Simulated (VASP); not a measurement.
# Gd (Im-3m) in VASP: a series of runs

The runs below take Gd through relaxation of cell and atoms, with PBE.

Everything below comes from runs of VASP 6.6.1. Logs are shortened: lines on timing, memory, paths and dates and some standing lists are left out, and cuts for length are marked.

## 1. The cell of the first run

Symmetry: Im-3m, No. 229, cubic system. Conventional cell: a = 3.183 Å, b = 3.183 Å, c = 3.183 Å, α = 90.00°, β = 90.00°, γ = 90.00°. Within 3.6 Å of Gd (site symmetry m-3m) lie 14 Gd at 2.76 to 3.18 Å.

This isn't the form of Gd at room conditions, which is hcp.

## 2. Relaxation of cell and atoms, PBE, collinear spin, ferromagnetic start, target pressure 70 GPa, at which the enthalpy is minimised

INCAR reads:

```
ALGO = Normal
EDIFF = 1E-6
EDIFFG = -0.005
ENCUT = 600
GGA = PE
IBRION = 2
ISIF = 3
ISMEAR = -1
ISPIN = 2
LASPH = T
LCHARG = F
LMAXMIX = 6
LORBIT = 11
LREAL = F
LWAVE = F
MAGMOM = 7
NELM = 150
NSW = 60
PREC = Accurate
PSTRESS = 700.0
SIGMA = 0.05
```

KPOINTS reads:

```
k-points
0
Gamma
  17 17 17
```

POSCAR reads:

```
Gd
1.0
   -1.5916505150      1.5916505150      1.5916505150
    1.5916505150     -1.5916505150      1.5916505150
    1.5916505150      1.5916505150     -1.5916505150
Gd
1
Direct
    0.0000000000      0.0000000000      0.0000000000
```

Potentials or basis: VASP PAW PBE potentials, release 64 (Gd).

The run is started by

```console
> cat potpaw_PBE.64/Gd/POTCAR > POTCAR
> mpirun -np 1 vasp_std > vasp.out
```

OUTCAR:

```text
EDIFF = 1E-6
   EDIFFG = -0.005
   ENCUT = 600
   GGA = PE
   IBRION = 2
   ISIF = 3
   ISMEAR = -1
   ISPIN = 2
   LASPH = T
   LORBIT = 11
   LREAL = F
   NELM = 150
   NSW = 60
   PREC = Accurate
   PSTRESS = 700.0

 ion  position               nearest neighbor table
   1  0.000  0.000  0.000-

  LATTYP: Found a body centered cubic cell.
 ALAT       =     3.1833010300

  Lattice vectors:

 A1 = (  -1.5916505150,   1.5916505150,   1.5916505150)
 A2 = (   1.5916505150,  -1.5916505150,   1.5916505150)
 A3 = (   1.5916505150,   1.5916505150,  -1.5916505150)

Analysis of symmetry for initial positions (statically):
=====================================================================
 Subroutine PRICEL returns:
 Original cell was already a primitive cell.

 Routine SETGRP: Setting up the symmetry group for a
 body centered cubic supercell.

 Subroutine GETGRP returns: Found 48 space group operations
 (whereof 48 operations were pure point group operations)
 out of a pool of 48 trial point group operations.

The static configuration has the point symmetry O_h .

Analysis of symmetry for dynamics (positions and initial velocities):
=====================================================================
 Subroutine PRICEL returns:
 Original cell was already a primitive cell.

 Routine SETGRP: Setting up the symmetry group for a
 body centered cubic supercell.

 Subroutine GETGRP returns: Found 48 space group operations
 (whereof 48 operations were pure point group operations)
 out of a pool of 48 trial point group operations.

The dynamic configuration has the point symmetry O_h .

Analysis of structural, dynamic, and magnetic symmetry:
=====================================================================
 Subroutine PRICEL returns:
 Original cell was already a primitive cell.

 Routine SETGRP: Setting up the symmetry group for a
 body centered cubic supercell.

 Subroutine GETGRP returns: Found 48 space group operations
 (whereof 48 operations were pure point group operations)
 out of a pool of 48 trial point group operations.

The overall configuration has the point symmetry O_h .

 Subroutine INISYM returns: Found 48 space group operations
 (whereof 48 operations are pure point group operations),
 and found     1 'primitive' translations

----------------------------------------------------------------------------------------

                                     Primitive cell

  volume of cell :      16.1288

  direct lattice vectors                    reciprocal lattice vectors
    -1.591650515  1.591650515  1.591650515     0.000000000  0.314139313  0.314139313
     1.591650515 -1.591650515  1.591650515     0.314139313  0.000000000  0.314139313
     1.591650515  1.591650515 -1.591650515     0.314139313  0.314139313  0.000000000

  length of vectors
     2.756819560  2.756819560  2.756819560     0.444260078  0.444260078  0.444260078

  position of ions in fractional coordinates (direct lattice)
     0.000000000  0.000000000  0.000000000

  ion indices of the primitive-cell ions
   primitive index   ion index
                 1           1

----------------------------------------------------------------------------------------

 KPOINTS: k-points

Automatic generation of k-mesh.
 Grid dimensions read from file:
 generate k-points for:   17   17   17

 Generating k-lattice:

  Cartesian coordinates                     Fractional coordinates (reciprocal lattice)
     0.000000000  0.018478783  0.018478783     0.058823529  0.000000000  0.000000000
     0.018478783  0.000000000  0.018478783     0.000000000  0.058823529  0.000000000
     0.018478783  0.018478783  0.000000000     0.000000000  0.000000000  0.058823529

  Length of vectors
     0.026132946  0.026132946  0.026132946

  Shift w.r.t. Gamma in fractional coordinates (k-lattice)
     0.000000000  0.000000000  0.000000000

 Subroutine IBZKPT returns following result:
 ===========================================

 Found    165 irreducible k-points:

 Following reciprocal coordinates:
            Coordinates               Weight
  0.000000  0.000000  0.000000      1.000000
  0.058824  0.000000  0.000000     12.000000
  0.117647  0.000000  0.000000     12.000000
  0.176471  0.000000  0.000000     12.000000
  0.235294  0.000000  0.000000     12.000000
  0.294118  0.000000  0.000000     12.000000
[... 16 lines left out ...]
  0.411765  0.117647  0.000000     48.000000
  0.176471  0.176471  0.000000     24.000000
 [... further k-points ...]
   k-points           NKPTS =    165   k-points in BZ     NKDIM =    165   number of bands    NBANDS=     17
   number of dos      NEDOS =    301   number of ions     NIONS =      1
   total plane-waves  NPLWV =  13824
   dimension x,y,z NGX =    24 NGY =   24 NGZ =   24
   dimension x,y,z NGXF=    48 NGYF=   48 NGZF=   48
   ions per type =               1
   NGX,Y,Z   is equivalent  to a cutoff of  14.47, 14.47, 14.47 a.u.
   NGXF,Y,Z  is equivalent  to a cutoff of  28.95, 28.95, 28.95 a.u.
 SYSTEM =  unknown system
   PREC   = accura    normal or accurate (medium, high low for compatibility)
   ISTART =      0    job   : 0-new  1-cont  2-samecut
   ICHARG =      2    charge: 1-file 2-atom 10-const
   ISPIN  =      2    spin polarized calculation?
   LNONCOLLINEAR =      F non collinear calculations
   LSORBIT =      F    spin-orbit coupling
   LASPH  =      T    aspherical Exc in radial PAW
   ENCUT  =  600.0 eV  44.10 Ry    6.64 a.u.   5.51  5.51  5.51*2*pi/ulx,y,z
   NELM   =    150;   NELMIN=  2; NELMDL= -5     # of ELM steps
   EDIFF  = 0.1E-05   stopping-criterion for ELM
   LREAL  =      F    real-space projection
   EDIFFG = -.5E-02   stopping-criterion for IOM
   NSW    =     60    number of steps for IOM
   IBRION =      2    ionic relax: 0-MD 1-quasi-New 2-CG
   NFREE  =      1    steps in history (QN), initial steepest desc. (CG)
   ISIF   =      3    stress and relaxation
   ISYM   =      2    0-nonsym 1-usesym 2-fastsym
   POTIM  = 0.5000    time-step for ionic-motion
   TEBEG  =    0.0;   TEEND  =   0.0 temperature during run
   PSTRESS=  700.0 pullay stress
   NELECT =      18.0000    total number of electrons
   NUPDOWN=      -1.0000    fix difference up-down
   EMIN   =  10.00;   EMAX   =-10.00  energy-range for DOS
   EFERMI =   0.00;   METHOD = LEGACY
   ISMEAR =    -1;   SIGMA  =   0.05  broadening in eV -4-tet -1-fermi 0-gaus
   EFERMI_NEDOS =   21; number of points for ismear=-14 and -15
   IALGO  =     38    algorithm
   IMIX   =      4    mixing-type and parameters
     AMIX     =   0.40;   BMIX     =  1.00
     AMIX_MAG =   1.60;   BMIX_MAG =  1.00
  volume/ion in A,a.u.               =      16.13       108.84
  Fermi-wavevector in a.u.,A,eV,Ry     =   1.698105  3.208954 39.233238  2.883562
  Thomas-Fermi vector in A             =   2.778665
   LORBIT       =     11    0 simple, 1 ext, 2 COOP (PROOUT), +10 PAW based schemes
   GGA     = PE    functional components
   LHFCALC =     F    Hartree Fock is set to
   AEXX    =    0.0000 exact exchange contribution
   IVDW    =     0    specifies the selected vdW correction
   LEPSILON=     F    determine dielectric tensor
   LRPA    =     F    only Hartree local field effects (RPA)
 conjugate gradient relaxation of ions
 spin polarized calculation
  energy-cutoff  :      600.00
  volume of cell :       16.13
 maximum number of plane-waves:       559
 NGX is ok and might be reduce to    24

--------------------------------------- Ionic step        1  -------------------------------------------

 number of electron      18.0000002 magnetization       7.0883710

 Free energy of the ion-electron system (eV)
  ---------------------------------------------------
  ext. energy  EPLUGINS =         0.00000000
  ---------------------------------------------------
  free energy    TOTEN  =        -9.18953640 eV

  energy without entropy =       -9.17146808  energy(sigma->0) =       -9.18050224

------------------------ aborting loop because EDIFF is reached ----------------------------------------

  FORCE on cell =-STRESS in cart. coord.  units (eV):
  Direction    XX          YY          ZZ          XY          YZ          ZX
  --------------------------------------------------------------------------------------
  -------------------------------------------------------------------------------------
  Total        7.5596902      7.5596902      7.5596902      0.0000000     -0.0000000      0.0000000
  in kB      750.9507341    750.9507341    750.9507341      0.0000000     -0.0000000      0.0000000
  external PRESSURE =      50.9507341 kB  Pullay stress =     700.0000000 kB
[... 133 lines left out ...]
  enthalpy is  TOTEN    =        -2.1493756641 eV   P V=        7.2366954654

--------------------------------------- Ionic step        5  -------------------------------------------

 number of electron      17.9999997 magnetization       7.2118809

 Free energy of the ion-electron system (eV)
  ---------------------------------------------------
  ext. energy  EPLUGINS =         0.00000000
  ---------------------------------------------------
  free energy    TOTEN  =        -9.38618688 eV

  energy without entropy =       -9.36844950  energy(sigma->0) =       -9.37731819

 E-fermi :   7.0130     XC(G=0): -13.5859

 val. band max:        7.0059598636   @ k =  -0.2353   0.2353   0.2353
 cond. band min:       7.0134336173   @ k =  -0.3529   0.4706   0.0588
 fundamental gap:      0.0074737537
 Fermi energy:         7.0130039606

 spin component 1

 k-point     1 :       0.0000    0.0000    0.0000
  band No.  band energies     occupation
      1     -38.0509      1.00000
      2     -12.8548      1.00000
      3     -12.8548      1.00000
      4     -12.8548      1.00000
      5       2.6703      1.00000
      6       2.8949      1.00000
[... 9 lines left out ...]
     16      13.0780      0.00000
     17      13.0780      0.00000
[... 445 lines left out ...]
      3     -13.9598      1.00000
      4     -13.2272      1.00000
      5       2.9580      1.00000
      6       3.0485      1.00000
[... 9 lines left out ...]
     16      14.7981      0.00000
     17      15.7519      0.00000

 [... further k-points ...]

 spin component 2

 k-point     1 :       0.0000    0.0000    0.0000
  band No.  band energies     occupation
      1     -35.0637      1.00000
      2     -10.3841      1.00000
      3     -10.3841      1.00000
      4     -10.3841      1.00000
      5       3.9258      1.00000
      6       7.7092      0.00000
[... 9 lines left out ...]
     16      14.1894      0.00000
     17      14.1894      0.00000
[... 488 lines left out ...]
  FREE ENERGIE OF THE ION-ELECTRON SYSTEM (eV)
  ---------------------------------------------------
  free  energy   TOTEN  =        -9.3861868825 eV

  energy  without entropy=       -9.3684494985  energy(sigma->0) =       -9.37731819

  enthalpy is  TOTEN    =        -2.1493762830 eV   P V=        7.2368105995

 reached required accuracy - stopping structural energy minimisation

 total charge

# of ion       s       p       d       f       tot
--------------------------------------------------
    1        2.103   5.508   1.208   7.046  15.865

 magnetization (x)

# of ion       s       p       d       f       tot
--------------------------------------------------
    1        0.022  -0.037   0.221   6.644   6.850
```

Run time: 12 min. Hardware: 1 thread of Oxide Virtual Turin-like, shared host; peak memory 0.21 GiB.

What came out:

```yaml
Free_energy: -9.3862 eV
Relaxed_volume: 16.56 Å³/atom
Relaxed_cell: a = 2.781 Å, b = 2.781 Å, c = 2.781 Å, α = 109.47°, β = 109.47°, γ = 109.47°
Space_group_after_relaxing_to_0.1_Å: Im-3m (No. 229)
Energy_change_on_relaxing_the_run_minimises_the_enthalpy: -196.7 meV/atom
Ionic_steps: 5
Pressure_after_relaxing: 70.0 GPa
Net_moment: 7.21 μB per cell
Site_moments: Gd +6.85 μB
Valence_electrons_inside_the_program's_atomic_spheres: Gd 15.87
```

Step by step:
```tsv
step	energy change (eV)	largest force (eV/Å)	pressure (GPa)	volume (Å³)
1	0.0000	0.0000	75.10	16.13
2	-0.5214	0.0000	61.15	17.36
3	-0.2026	0.0000	69.84	16.58
4	-0.1965	0.0000	70.08	16.56
5	-0.1967	0.0000	70.04	16.56
```

Final structure:
```cif
data_structure
_symmetry_space_group_name_H-M 'P 1'
_symmetry_Int_Tables_number 1
_cell_length_a 2.7814
_cell_length_b 2.7814
_cell_length_c 2.7814
_cell_angle_alpha 109.471
_cell_angle_beta 109.471
_cell_angle_gamma 109.471
_cell_volume 16.56
loop_
_atom_site_label
_atom_site_type_symbol
_atom_site_fract_x
_atom_site_fract_y
_atom_site_fract_z
_atom_site_occupancy
Gd1 Gd 0.00000 0.00000 0.00000 1
```

Levels at points of the mesh, in eV from the Fermi level:
Spin up:
| k point | band 11 | band 12 | band 13 | band 14 | band 15 | band 16 |
| --- | --- | --- | --- | --- | --- | --- |
| (0.00, 0.00, 0.00) | -3.39 | -3.19 | 1.88 | 1.88 | 1.88 | 6.06 |
Spin down:
```csv
k point,band 1,band 2,band 3,band 4,band 5,band 6,band 7,band 8,band 9,band 10
"(0.00, 0.00, 0.00)",-42.08,-17.40,-17.40,-17.40,-3.09,0.70,0.70,0.70,1.98,1.98
```

Caveat: the cell is relaxed towards a set pressure, so the run minimises the enthalpy, not the energy; spin-orbit coupling is left out, which moves the levels of the heavy elements; semilocal functionals describe open f shells poorly, which spoils levels, moments and volumes. The state reached can hang on the start; a lower one may exist.

(Continued in part 2 of 2.)
